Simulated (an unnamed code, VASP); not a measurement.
## Two plane-wave programs on HfB

```xyz
2
Lattice="0.0000 2.4169 2.4169 2.2477 0.0000 2.4169 2.2477 2.4169 0.0000" Properties=species:S:1:pos:R:3 pbc="T T T"
Hf    2.2543    2.4169    2.4169
B    -0.1097    0.0000    0.0000
```

Change from the starting cell: mode 4 frozen in at -0.118 Å, normal strain along x -0.0700.

Alike in both runs: task single point; functional PBE; k mesh 16 × 16 × 16; occupations gaussian, width 0.15 eV; no spin polarisation.

```csv
,VASP,unnamed code
version,VASP 6.6.1,unnamed code
potentials or method,"VASP PAW PBE potentials, release 64 (Hf_pv, B)","scalar-relativistic, plane waves, PAW"
plane-wave cutoff (eV),520,520
valence electrons in the cell,13,29
```

VASP gave:

- gap on the k mesh at the Fermi level (eV): none
- pressure (GPa): 17.5
- traceless stress, the component that is largest in VASP (GPa): 24.70
- rms of the force components (eV/Å): 1.091

Problem. Which values does the unnamed code return?

Solution. gap on the k mesh at the Fermi level (eV): none; pressure (GPa): 17.0; traceless stress, the component that is largest in VASP (GPa): 24.33; rms of the force components (eV/Å): 1.083.

Atom by atom the forces differ by 0.008 eV/Å (rms over components). A gap of «none» marks a metal or a gap that the smearing closes. VASP's potentials hold 13 valence electrons a cell and the unnamed code's 29, so a difference there can come from the potentials and not from the codes.

Neither program's run includes spin-orbit coupling.

How long it took:

|  | VASP | unnamed code |
| --- | --- | --- |
| wall time | not given | 20 s |
| run on | 1 core | 1 thread |
| processor | Intel Xeon 6975P-C (Granite Rapids) | Arm Neoverse V1 |
| launch command | `mpirun -np 1 vasp_std > vasp.out` | `dft run input.yaml --threads 1 --pin off --max-ram 2048MiB --backend cpu --events-out ev --progress --plain --runs-dir out` |

Each run was timed once on a host shared with other jobs, which can slow it. A time includes anything else that the run computed. The unnamed code was a development build.
